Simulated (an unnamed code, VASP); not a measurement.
## InGaAs2: VASP beside the unnamed code

```
In Ga As
1.0
     4.15328    0.00000    0.00000
     0.00000    4.15328    0.00000
     0.11845    0.00000    5.92230
In Ga As
1 1 2
Direct
  0.00423 0.00000 0.49994
  0.49997 0.50000 0.99996
  0.49922 0.00000 0.76992
  0.99658 0.50000 0.23018
```

Change from the starting cell: shear of c along a, cell held, atoms relaxed: +2.0 %.

Alike in both runs: functional r2SCAN; k mesh 8 × 8 × 6; occupations gaussian, width 0.01 eV; no spin polarisation.

The unnamed code relaxed the structure, and its values are those at the end. VASP's run is a single point on that final structure, the one shown.

```csv
,VASP,unnamed code
version,VASP 6.6.1,unnamed code
potentials or method,"VASP PAW PBE potentials, release 64 (In_d, Ga_d, As)","scalar-relativistic, plane waves, PAW"
plane-wave cutoff (eV),520,500
valence electrons in the cell,36,56
```

|  | VASP | unnamed code | unnamed code less VASP |
| --- | --- | --- | --- |
| gap on the k mesh at the Fermi level (eV) | 0.27 | 0.28 | +0.010 |
| least direct gap on the mesh (eV) | 0.27 | 0.28 | +0.010 |
| pressure (GPa) | 0.0 | 0.0 | -0.04 |

VASP's potentials were made for PBE, not for r2SCAN. With one functional, cell and mesh, what is left measures potentials, basis and numerics. VASP's potentials hold 36 valence electrons a cell and the unnamed code's 56, so a difference there can come from the potentials and not from the codes. The unnamed code's warnings: stress scf threshold loose.

Run times:

- unnamed code: 9.4 min of wall time on 1 thread of an Intel Xeon at 2.5 GHz (Skylake/Cascade Lake), started by `dft run input.yaml --threads 1 --pin off --max-ram 2560MiB --backend cpu --events-out ev --progress --plain --runs-dir out`.

Each time is that of a single run on a host shared with other jobs, which can slow it. The unnamed code's time covers its whole relaxation, of 4 steps. The unnamed code was a development build.
